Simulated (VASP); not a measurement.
Zn: elastic constants with LDA

Zn:

```
CELL_PARAMETERS angstrom
0.00000 1.96478 1.96478
1.96478 0.00000 1.96478
1.96478 1.96478 0.00000
ATOMIC_POSITIONS crystal
Zn 0.00000 0.00000 0.00000
```

```json
{
  "Program": "VASP 6.6.1",
  "Task": "elastic constants",
  "Functional": "LDA",
  "Potentials or basis": "VASP PAW LDA potentials, release 64 (Zn)",
  "Cutoff": "500 eV",
  "k mesh": "7 × 7 × 7",
  "Occupations": "methfessel-paxton, width 0.025 eV",
  "Spin": "collinear spin, ferromagnetic start",
  "Starting moments": "[0.5] μB",
  "Dipole correction": "no",
  "Ions in elastic constants": "relaxed",
  "Further INCAR settings": "ALGO = Normal; EDIFF = 1e-08; NBANDS = 16; IBRION = 6; POTIM = 0.015; NSW = 1; ISIF = 3"
}
```

```
Net moment                                            : 0.00 μB per cell
Valence electrons inside the program's atomic spheres : Zn 10.76
Elastic constants C11, C12, C44                       : 183, -7, 80 GPa
Voigt bulk modulus                                    : 56 GPa
```

Elastic tensor in Voigt notation (GPa, in the Cartesian axes of the cell as first typed):
```
183  -7  -7   0   0   0
 -7 183  -7   0   0   0
 -7  -7 183   0   0   0
  0   0   0  80   0   0
  0   0   0   0  80   0
  0   0   0   0   0  80
```

Clamped-ion elastic tensor (GPa):
```
183  -7  -7   0   0   0
 -7 183  -7   0   0   0
 -7  -7 183   0   0   0
  0   0   0  80   0   0
  0   0   0   0  80   0
  0   0   0   0   0  80
```

Wall time 2.1 min on 1 thread of AMD EPYC 9R45 96-Core Processor (Zen 5) (shared host), peak memory 0.14 GiB.

Note on the elastic constants: the cell is under a tension of 8.8 GPa (a pressure of −8.8 GPa), the mean of the first three numbers on the first "in kB" line of OUTCAR. With IBRION = 6, VASP's tables follow a convention in which the nine constants of the upper-left block (C11, C12, …, C33) lack the cell's pressure, while stability, moduli and sound speeds follow from the slopes of stress against strain, which include it. So 8.8 GPa was taken from those nine, and the others, such as C44, are unchanged. That makes C11 183 GPa in place of 191, and the Voigt bulk modulus 56 GPa in place of 65.

Caveat: the k points lie up to 0.40 Å⁻¹ apart; the cell is under stress, which shifts elastic constants.
